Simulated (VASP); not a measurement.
A run of VASP 6.6.1 is set up as follows.

File POSCAR:

```
V3TeO6
1.0
    5.2877877000      0.0000000000      0.0000000000
   -2.6438938500      4.5793608100      0.0000000000
   -2.6438938500      1.5264539400      4.7510292800
Te V O
1 3 6
Direct
    0.1480000000      0.8520000000      0.4440000000
    0.6480000000      0.3520000000      0.9440000000
    0.3520000000      0.6480000000      0.0560000000
    0.8520000000      0.1480000000      0.5560000000
    0.4440000000      0.2500000000      0.2500000000
    0.7500000000      0.9440000000      0.2500000000
    0.0560000000      0.5560000000      0.2500000000
    0.5560000000      0.7500000000      0.7500000000
    0.2500000000      0.0560000000      0.7500000000
    0.9440000000      0.4440000000      0.7500000000
```

File INCAR.step1:

```
SYSTEM = V3TeO6
ALGO = Normal ; EDIFF = 1E-4
ENCUT = 520 ; GGA = PE
ISMEAR = -1 ; LASPH = .True.
LCHARG = .False. ; LREAL = .False.
LWAVE = .True. ; NBANDS = 52
NELM = 100 ; PREC = Accurate
SIGMA = 0.1
```

INCAR.step2

```
SYSTEM = V3TeO6
ALGO = Normal ; EDIFF = 1E-6
ENCUT = 520 ; ISIF = 2
ISMEAR = -1 ; ISTART = 1
LASPH = .True. ; LCHARG = .False.
LMIXTAU = .True. ; LREAL = .False.
LWAVE = .False. ; METAGGA = R2SCAN
NBANDS = 52 ; NELM = 100
PREC = Accurate ; SIGMA = 0.1
```

The input KPOINTS:

```
k-points
0
Gamma
  4 4 4
  0 0 0
```

Potentials or basis: VASP PAW PBE potentials, release 64 (Te, V_sv, O).

The run is started by

```console
$ cat potpaw_PBE.64/Te/POTCAR potpaw_PBE.64/V_sv/POTCAR potpaw_PBE.64/O/POTCAR > POTCAR
$ cp INCAR.step1 INCAR
$ mpirun -np 1 vasp_std > vasp.out
$ cp INCAR.step2 INCAR
$ mpirun -np 1 vasp_std > vasp.out
```

Task: Predict the largest force.

Result: 1.479 eV/Å.

Task: Predict the pressure.

Result: -9.1 GPa.

Forces in eV/Å, atoms in the order of the input:
```
Te   0.000  0.000 -0.195
V    0.000  0.000  1.160
V    0.000  0.000 -0.733
V    0.000  0.000 -0.767
O    0.766  1.214 -0.355
O   -1.434  0.056 -0.355
O    0.669 -1.270 -0.355
O    0.729  0.392  0.533
O   -0.704  0.435  0.533
O   -0.025 -0.828  0.533
```

Caveat: the k points lie up to 0.36 Å⁻¹ apart; the PAW data sets were made with another functional, which shifts forces and pressure a little; an odd number of electrons without spin polarisation forces a metal; a magnetic or distorted state may lie lower; the run has no spin polarisation.

Timing: the r2SCAN single point behind this (10 atoms in its input) took 11 min of wall time on one MPI rank of AMD EPYC 9R14 (Zen 4). The host was shared, so the time is rough.
